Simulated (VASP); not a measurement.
A run of VASP 6.6.1:

Contents of INCAR:

```
  PREC = Accurate
  ENCUT = 500
  EDIFF = 1E-6
  ISMEAR = 0
  SIGMA = 0.1
  LREAL = F
  LASPH = T
  NELM = 200
  ALGO = Normal
  ISIF = 2
  LWAVE = F
  LCHARG = T
  ISPIN = 2
  MAGMOM = 2
  LORBIT = 11
  LMAXMIX = 4
  GGA = PE
  LELF = T
  LVHAR = T
  NBANDS = 16
  GGA_COMPAT = F
```

The input KPOINTS:

```
Automatic mesh
0
Gamma
  8 8 8
```

Contents of POSCAR:

```
V
1.0
   -1.4911995862      1.4911995862      1.4911995862
    1.4911995862     -1.4911995862      1.4911995862
    1.4911995862      1.4911995862     -1.4911995862
V
1
Direct
    0.0000000000      0.0000000000      0.0000000000
```

Potentials or basis: VASP PAW PBE potentials, release 64 (V_sv).

Command:

```console
$ cat potpaw_PBE.64/V_sv/POTCAR > POTCAR
$ mpirun -np 1 vasp_std > vasp.out
```

Hardware: 1 thread of Intel Xeon 8259CL, on a shared host.

Task: Estimate the wall time of this run.

Result: Run time: 22 s on 1 thread of Intel Xeon 8259CL, with other jobs on the host, peak memory 0.13 GiB. Counts: scf iterations 13, k points 29.
